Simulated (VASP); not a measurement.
# Si4NiPt3 in VASP: a series of runs

The runs below take Si4NiPt3 through single point, with PBE.

All numbers are computed with VASP 6.6.1; they aren't measurements. Logs are shortened: lines on timing, memory, paths and dates and some standing lists are left out, and cuts for length are marked.

## 1. The cell of the first run

The typed cell holds 8 atoms: a = 4.781 Å, b = 4.782 Å, c = 4.945 Å, α = 90.00°, β = 90.00°, γ = 90.02°.

## 2. Single point, PBE

Contents of INCAR:

```
SYSTEM = Si4NiPt3
ALGO = Normal
EDIFF = 1E-7
ENCUT = 520
GGA = PE
ISIF = 2
ISMEAR = 0
LASPH = .True.
LCHARG = .True.
LELF = .True.
LREAL = .False.
LVHAR = .True.
LWAVE = .False.
NBANDS = 38
NELM = 60
PREC = Accurate
SIGMA = 0.2
```

Contents of KPOINTS:

```
k-points
0
Gamma
  4 4 4
  0 0 0
```

Contents of POSCAR:

```
Si4NiPt3
1.0
    4.7812791337     -0.0007108063     -0.0001652826
   -0.0007244221      4.7815245477     -0.0000017570
   -0.0001206968     -0.0000985956      4.9453863205
Si Ni Pt
4 1 3
Direct
   -0.0001230650      0.0000902846      0.1444504275
    0.4999843956      0.5000954427      0.1694834272
    0.5001570970     -0.0000087878      0.8358673642
    0.0000581480      0.4995660504      0.8358624592
   -0.0000013850      0.0000400372      0.6739873867
    0.5000254945      0.5000628510      0.6802417869
    0.4998943773      0.0000285585      0.3300287363
    0.0000049377      0.5001255633      0.3300794118
```

Potentials or basis: VASP PAW PBE potentials, release 64 (Si, Ni, Pt).

Run with:

```sh
cat potpaw_PBE.64/Si/POTCAR potpaw_PBE.64/Ni/POTCAR potpaw_PBE.64/Pt/POTCAR > POTCAR
mpirun -np 1 vasp_std > vasp.out
```

OUTCAR:

```text
SYSTEM = Si4NiPt3
   EDIFF = 1E-7
   ENCUT = 520
   GGA = PE
   ISIF = 2
   ISMEAR = 0
   LASPH = .True.
   LREAL = .False.
   NELM = 60
   PREC = Accurate

 ion  position               nearest neighbor table
   1  1.000  0.000  0.144-   5 2.33   7 2.56   7 2.56   8 2.56   8 2.56   5 2.62   4 2.83   3 2.83
                             3 2.84   4 2.84
   2  0.500  0.500  0.169-   6 2.42   7 2.52   8 2.52   8 2.52   7 2.52   6 2.53   4 2.90   3 2.90
                             4 2.91   3 2.91
   3  0.500  1.000  0.836-   7 2.44   7 2.50   6 2.51   6 2.51   5 2.52   5 2.52   1 2.83   1 2.84
                             2 2.90   2 2.91
   4  0.000  0.500  0.836-   8 2.44   8 2.50   6 2.51   6 2.51   5 2.52   5 2.52   1 2.83   1 2.84
                             2 2.90   2 2.91
   5  1.000  0.000  0.674-   1 2.33   4 2.52   3 2.52   3 2.52   4 2.52   1 2.62   8 2.93   7 2.93
                             8 2.93   7 2.93
   6  0.500  0.500  0.680-   2 2.42   3 2.51   4 2.51   4 2.51   3 2.51   2 2.53   8 2.95   8 2.95
                             7 2.95   7 2.95
   7  0.500  0.000  0.330-   3 2.44   3 2.50   2 2.52   2 2.52   1 2.56   1 2.56   5 2.93   5 2.93
                             6 2.95   6 2.95   8 3.38   8 3.38   8 3.38   8 3.38
   8  0.000  0.500  0.330-   4 2.44   4 2.50   2 2.52   2 2.52   1 2.56   1 2.56   5 2.93   5 2.93
                             6 2.95   6 2.95   7 3.38   7 3.38   7 3.38   7 3.38

  LATTYP: Found a base centered monoclinic cell.
 ALAT       =    28.3366807508
 B/A-ratio  =     0.2385921109
 C/A-ratio  =     0.2956699780
 COS(beta)  =    -0.9900275509

  Lattice vectors:

 A1 = (   9.5635240831,  -4.7827489691,  -9.8911014492)
 A2 = (   4.7829693715,  -9.5635627105,  -9.8909344096)
 A3 = (  -4.7821242526,   4.7821367584,   4.9455498461)

Analysis of symmetry for initial positions (statically):
=====================================================================
 Subroutine PRICEL returns:
 Original cell was already a primitive cell.

 Routine SETGRP: Setting up the symmetry group for a
 base centered monoclinic supercell.

 Subroutine GETGRP returns: Found  1 space group operations
 (whereof  1 operations were pure point group operations)
 out of a pool of  4 trial point group operations.

The static configuration has the point symmetry C_1 .

Analysis of symmetry for dynamics (positions and initial velocities):
=====================================================================
 Subroutine PRICEL returns:
 Original cell was already a primitive cell.

 Routine SETGRP: Setting up the symmetry group for a
 base centered monoclinic supercell.

 Subroutine GETGRP returns: Found  1 space group operations
 (whereof  1 operations were pure point group operations)
[... 124 lines left out ...]
   PSTRESS=    0.0 pullay stress
   NELECT =      56.0000    total number of electrons
   NUPDOWN=      -1.0000    fix difference up-down
   EMIN   =  10.00;   EMAX   =-10.00  energy-range for DOS
   EFERMI =   0.00;   METHOD = LEGACY
   ISMEAR =     0;   SIGMA  =   0.20  broadening in eV -4-tet -1-fermi 0-gaus
   EFERMI_NEDOS =   21; number of points for ismear=-14 and -15
   IALGO  =     38    algorithm
   IMIX   =      4    mixing-type and parameters
     AMIX     =   0.40;   BMIX     =  1.00
     AMIX_MAG =   1.60;   BMIX_MAG =  1.00
  volume/ion in A,a.u.               =      14.13        95.37
  Fermi-wavevector in a.u.,A,eV,Ry     =   1.295291  2.447745 22.827558  1.677778
  Thomas-Fermi vector in A             =   2.426820
   LORBIT       =      0    0 simple, 1 ext, 2 COOP (PROOUT), +10 PAW based schemes
   GGA     = PE    functional components
   LHFCALC =     F    Hartree Fock is set to
   AEXX    =    0.0000 exact exchange contribution
   IVDW    =     0    specifies the selected vdW correction
   LEPSILON=     F    determine dielectric tensor
   LRPA    =     F    only Hartree local field effects (RPA)
 non-spin polarized calculation
 Gauss-broadening in eV      SIGMA  =   0.20
  energy-cutoff  :      520.00
  volume of cell :      113.06
 maximum number of plane-waves:      3088
   NGX = 17   NGY = 17   NGZ = 19

 number of electron      55.9999985 magnetization

 Free energy of the ion-electron system (eV)
  ---------------------------------------------------
  ext. energy  EPLUGINS =         0.00000000
  ---------------------------------------------------
  free energy    TOTEN  =       -49.77491423 eV

  energy without entropy =      -49.75160752  energy(sigma->0) =      -49.76326088

 E-fermi :  11.2855     XC(G=0): -12.2749

 val. band max:       11.1287232417   @ k =   0.5000   0.0000   0.0000
 cond. band min:      11.2904313592   @ k =  -0.0000  -0.0000   0.2500
 fundamental gap:      0.1617081175
 Fermi energy:        11.2855392482

 k-point     1 :       0.0000    0.0000    0.0000
  band No.  band energies     occupation
      1      -2.2333      2.00000
      2       1.3416      2.00000
      3       1.6465      2.00000
      4       2.1936      2.00000
      5       4.3261      2.00000
      6       4.3262      2.00000
[... 973 lines left out ...]
     37      16.6606      0.00000
     38      16.7760      0.00000

 [... further k-points ...]

------------------------ aborting loop because EDIFF is reached ----------------------------------------

  FORCE on cell =-STRESS in cart. coord.  units (eV):
  Direction    XX          YY          ZZ          XY          YZ          ZX
  --------------------------------------------------------------------------------------
  -------------------------------------------------------------------------------------
  Total       -0.1307533     -0.1399346     -0.0241211      0.0035431     -0.0011344      0.0056694
  in kB       -1.8529023     -1.9830109     -0.3418190      0.0502087     -0.0160755      0.0803414
  external PRESSURE =      -1.3925774 kB  Pullay stress =       0.0000000 kB

 VOLUME and BASIS-vectors are now :
 -----------------------------------------------------------------------------
  energy-cutoff  :      520.00
  volume of cell :      113.06
      direct lattice vectors                 reciprocal lattice vectors
     4.781279134 -0.000710806 -0.000165283     0.209149057  0.000031687  0.000005105
    -0.000724422  4.781524548 -0.000001757     0.000031092  0.209138322  0.000004170
    -0.000120697 -0.000098596  4.945386320     0.000006990  0.000000075  0.202208672

 POSITION                                       TOTAL-FORCE (eV/Angst)
 -----------------------------------------------------------------------------------
      4.78067     -0.00029      0.71420         0.002518     -0.002357      0.003878
      2.39018      2.39085      0.83808         0.000504     -0.001473      0.000362
      2.39057      4.78104      4.13360        -0.001932      0.001023      0.006158
     -0.00018      2.38860      4.13366        -0.000948      0.004710      0.008566
      4.78119     -0.00059      3.33296        -0.000061     -0.001700     -0.001406
      2.39032      2.39064      3.36397        -0.000251     -0.001591      0.009542
      2.39009     -0.00025      1.63204         0.000541      0.001734     -0.011748
     -0.00038      2.39133      1.63237        -0.000372     -0.000346     -0.015351
 -----------------------------------------------------------------------------------
    total drift:                                0.000003      0.000010     -0.000327

  FREE ENERGIE OF THE ION-ELECTRON SYSTEM (eV)
  ---------------------------------------------------
  free  energy   TOTEN  =       -49.7749142333 eV

  energy  without entropy=      -49.7516075168  energy(sigma->0) =      -49.76326088
```

OSZICAR:

```text
N       E                     dE             d eps       ncg     rms          rms(c)
DAV:   1     0.352535233498E+03    0.35254E+03   -0.24954E+04  2736   0.146E+03
DAV:   2    -0.228001173656E+02   -0.37534E+03   -0.35348E+03  2868   0.323E+02
DAV:   3    -0.526897326217E+02   -0.29890E+02   -0.28622E+02  3294   0.901E+01
DAV:   4    -0.536070803597E+02   -0.91735E+00   -0.91100E+00  3288   0.161E+01
DAV:   5    -0.536307282954E+02   -0.23648E-01   -0.23635E-01  3348   0.259E+00    0.257E+01
DAV:   6    -0.557944163493E+02   -0.21637E+01   -0.68508E+01  3712   0.994E+01    0.244E+01
DAV:   7    -0.498837909690E+02    0.59106E+01   -0.19987E+01  3510   0.104E+02    0.102E+01
DAV:   8    -0.498373464622E+02    0.46445E-01   -0.38320E+00  3796   0.163E+01    0.445E+00
DAV:   9    -0.498845751494E+02   -0.47229E-01   -0.81141E-01  4204   0.145E+01    0.418E+00
DAV:  10    -0.497879310437E+02    0.96644E-01   -0.82842E-01  3538   0.115E+01    0.131E+00
DAV:  11    -0.497783095018E+02    0.96215E-02   -0.32464E-02  4104   0.231E+00    0.739E-01
DAV:  12    -0.497748416280E+02    0.34679E-02   -0.10325E-02  3868   0.157E+00    0.514E-02
DAV:  13    -0.497749297992E+02   -0.88171E-04   -0.91715E-04  3088   0.205E-01    0.487E-02
DAV:  14    -0.497749204603E+02    0.93389E-05   -0.16293E-05  4028   0.439E-02    0.288E-02
DAV:  15    -0.497749143768E+02    0.60835E-05   -0.20697E-05  4056   0.631E-02    0.526E-03
DAV:  16    -0.497749147422E+02   -0.36539E-06   -0.31117E-06  3888   0.225E-02    0.619E-03
DAV:  17    -0.497749143238E+02    0.41831E-06   -0.62323E-07  2634   0.121E-02    0.127E-03
DAV:  18    -0.497749142333E+02    0.90583E-07   -0.67115E-08  1692   0.251E-03
   1 F= -.49774914E+02 E0= -.49763261E+02  d E =-.233067E-01
```

It took 1.7 min on 1 thread of Intel Xeon 6975P-C (Granite Rapids), shared host; peak memory 0.3 GiB.

Results:

* Free energy: -49.7749 eV
* Pressure: -0.1 GPa
* Largest force: 0.015 eV/Å
* Band gap on the k mesh: zero (bands 28 and 29 overlap by 1.24 eV)

Forces in eV/Å, atoms in the order of the input:
```
Si   0.003 -0.002  0.004
Si   0.001 -0.001  0.000
Si  -0.002  0.001  0.006
Si  -0.001  0.005  0.009
Ni   0.000 -0.002 -0.001
Pt   0.000 -0.002  0.010
Pt   0.001  0.002 -0.012
Pt   0.000  0.000 -0.015
```

Stress tensor (GPa, compression positive):
```
-0.19  0.01  0.01
 0.01 -0.20  0.00
 0.01  0.00 -0.03
```

Caveat: spin-orbit coupling is left out, which moves the levels of the heavy elements. Spin polarisation is off, so any magnetic state and its effect on volume and gap are missing.

## 3. Single point, PBE

Contents of INCAR:

```
  PREC = Accurate
  ENCUT = 520
  EDIFF = 1E-6
  ISMEAR = 0
  SIGMA = 0.1
  LREAL = False
  LASPH = True
  NELM = 60
  ALGO = Normal
  ISIF = 2
  LWAVE = False
  LCHARG = False
  GGA = PE
  NBANDS = 38
```

Contents of KPOINTS:

```
Automatic mesh
0
Gamma
  8 8 8
```

Contents of POSCAR:

```
Si4NiPt3
1.0
    4.7846957000      0.0000000000      0.0000000000
    0.0000000000      4.7846957000      0.0000000000
    0.0000000000      0.0000000000      4.9429167000
Si Ni Pt
4 1 3
Direct
    0.0000000000      0.0000000000      0.1465230000
    0.5000000000      0.5000000000      0.1703830000
    0.5000000000      0.0000000000      0.8348610000
    0.0000000000      0.5000000000      0.8348610000
    0.0000000000      0.0000000000      0.6733890000
    0.5000000000      0.5000000000      0.6805060000
    0.5000000000      0.0000000000      0.3297390000
    0.0000000000      0.5000000000      0.3297390000
```

Potentials or basis: VASP PAW PBE potentials, release 64 (Si, Ni, Pt).

Run with:

```sh
cat potpaw_PBE.64/Si/POTCAR potpaw_PBE.64/Ni/POTCAR potpaw_PBE.64/Pt/POTCAR > POTCAR
mpirun -np 1 vasp_std > vasp.out
```

Wall time 3.2 min (1 thread of Intel Xeon 6975P-C (Granite Rapids), shared host); peak memory 0.42 GiB.

Results (log left out):

```yaml
Free_energy: -49.7598 eV
Pressure: -0.1 GPa
Largest_force: 0.008 eV/Å
Band_gap_on_the_k_mesh: zero (bands 28 and 29 overlap by 1.27 eV)
```

Forces in eV/Å, atoms in the order of the input:
```
Si   0.000  0.000  0.002
Si   0.000  0.000  0.000
Si   0.000  0.000  0.008
Si   0.000  0.000  0.008
Ni   0.000  0.000 -0.008
Pt   0.000  0.000  0.005
Pt   0.000  0.000 -0.008
Pt   0.000  0.000 -0.008
```

Levels at points of the mesh, in eV from the Fermi level:
```tsv
k point	band 25	band 26	band 27	band 28	band 29	band 30	band 31	band 32
(0.00, 0.00, 0.00)	-2.35	-1.99	-1.98	-0.92	-0.92	1.01	1.62	1.73
(0.50, 0.00, 0.00)	-1.79	-1.61	-1.55	-1.55	-0.44	-0.20	1.99	2.17
(0.50, 0.50, 0.00)	-2.57	-2.57	-2.32	-1.92	1.09	1.09	1.54	1.87
(0.00, 0.00, 0.50)	-2.10	-1.99	0.09	0.09	0.20	0.93	1.12	1.78
(0.50, 0.00, 0.50)	-1.80	-1.68	0.09	0.35	0.42	0.48	0.54	1.08
(0.50, 0.50, 0.50)	-2.16	-2.14	-2.14	-1.86	3.60	3.60	3.65	4.03
```

Caveat: spin-orbit coupling is left out, which moves the levels of the heavy elements.

The gap in the log of VASP goes by the Fermi energy; the results here count the filled bands.